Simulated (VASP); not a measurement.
A run of VASP 6.6.1 is set up as follows.

INCAR

```
SYSTEM = Cu
PREC = Accurate
ENCUT = 600
EDIFF = 1E-8
ISMEAR = -1
SIGMA = 0.15
LREAL = .FALSE.
LASPH = .TRUE.
NELM = 100
ALGO = Normal
ISIF = 3
LWAVE = .FALSE.
LCHARG = .TRUE.
GGA = PS
IBRION = 6
NFREE = 2
POTIM = 0.015
NSW = 1
```

The input KPOINTS:

```
regular mesh
0
G
  20 20 20
  0 0 0
```

File POSCAR:

```
Cu
1.0
    0.0000000000      1.7385110025      1.7385110025
    1.7385110025      0.0000000000      1.7385110025
    1.7385110025      1.7385110025      0.0000000000
Cu
1
Direct
    0.0000000000      0.0000000000      0.0000000000
```

Potentials or basis: VASP PAW PBE potentials, release 64 (Cu).

Run with:

```console
$ cat potpaw_PBE.64/Cu/POTCAR > POTCAR
$ mpirun -np 1 vasp_std > vasp.out
```

Question: What does it give for the elastic constants C11, C12, C44?

Answer: 289, 213, 127 GPa.

Question: Estimate the Voigt bulk modulus.

Answer: 239 GPa.

Clamped-ion elastic tensor (GPa):
```
289 213 213   0   0   0
213 289 213   0   0   0
213 213 289   0   0   0
  0   0   0 127   0   0
  0   0   0   0 127   0
  0   0   0   0   0 127
```

Pressure term: the cell is under a pressure of 15.8 GPa, the mean of the first three numbers on the first "in kB" line of OUTCAR. With IBRION = 6, VASP's tables follow a convention in which the nine constants of the upper-left block (C11, C12, …, C33) lack the cell's pressure, while stability, moduli and sound speeds follow from the slopes of stress against strain, which include it. So 15.8 GPa was added to those nine, and the others, such as C44, are unchanged. That makes C11 289 GPa in place of 273, and the Voigt bulk modulus 239 GPa in place of 223.

Caveat: the cell is under stress, which shifts elastic constants; the PAW data sets were made with another functional, which shifts forces and pressure a little.

The PBEsol elastic-constant run behind this took 8.5 min of wall time on one MPI rank of Intel Xeon 6975P-C (Granite Rapids). The host was shared with other jobs.
